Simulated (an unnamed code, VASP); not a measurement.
# Ni in VASP and in the unnamed code

INCAR

```
ALGO = Normal ; EDIFF = 1E-6
ENCUT = 520 ; GGA = PE
ISIF = 2 ; ISMEAR = 0
ISPIN = 2 ; LASPH = T
LCHARG = F ; LMAXMIX = 4
LORBIT = 11 ; LREAL = F
LWAVE = F ; MAGMOM = 0.75
NBANDS = 15 ; NELM = 150
PREC = Accurate ; SIGMA = 0.1
```

The input KPOINTS:

```
k-points
0
Gamma
  20 20 20
```

POSCAR

```
Ni
1.0
    0.0000000000      1.7766572380      1.7766572380
    1.7766572380      0.0000000000      1.7766572380
    1.7766572380      1.7766572380      0.0000000000
Ni
1
Direct
    0.0000000000      0.0000000000      0.0000000000
```

Input for the unnamed code:

```yaml
crystal:
  lattice:
    - [0.0, 1.776657238, 1.776657238]
    - [1.776657238, 0.0, 1.776657238]
    - [1.776657238, 1.776657238, 0.0]
  atoms:
    - { symbol: Ni, position: [0.0, 0.0, 0.0], spin: 0.75 }
basis:
  ecutwfc: 420
kpoints:
  mp_grid: { grid: [20, 20, 20] }
hamiltonian:
  xc: pbe
scf:
  occupations: { method: gaussian, width: 0.1 }
output:
  forces: true
  stress: true
  eigenvalues: true
  populations: true
magnetization:
  spin_polarized: true
```

Alike in both runs: task single point; functional PBE; k mesh 20 × 20 × 20; occupations gaussian, width 0.1 eV; collinear spin.

|  | VASP | unnamed code |
| --- | --- | --- |
| version | VASP 6.6.1 | unnamed code |
| potentials or method | VASP PAW PBE potentials, release 64 (Ni) | scalar-relativistic, plane waves, PAW |
| plane-wave cutoff (eV) | 520 | 420 |
| valence electrons in the cell | 10 | 18 |

```csv
,VASP,unnamed code,unnamed code less VASP
gap on the k mesh at the Fermi level (eV),none,none,-
pressure (GPa),-5.5,-5.5,-0.01
net moment per atom (μB),0.63,0.64,+0.010
size of the moment on the site where the two differ most (μB),0.65,0.68,+0.035
```

Site moments also hang on the region over which each program counts them. A gap of «none» marks a metal or a gap that the smearing closes. VASP's potentials hold 10 valence electrons a cell and the unnamed code's 18, so a difference there can come from the potentials and not from the codes.

Cost of the runs:

- unnamed code: 9.5 s of wall time on 1 thread of an Intel Xeon Platinum 8375C (Ice Lake), started by `dft run input.yaml --threads 1 --pin off --max-ram 2560MiB --backend cpu --events-out ev --progress --plain --runs-dir out`.

Each run was timed once on a shared host, so it is rough. A time includes anything else that the run computed. The unnamed code was a development build. These times show the scale of the cost.
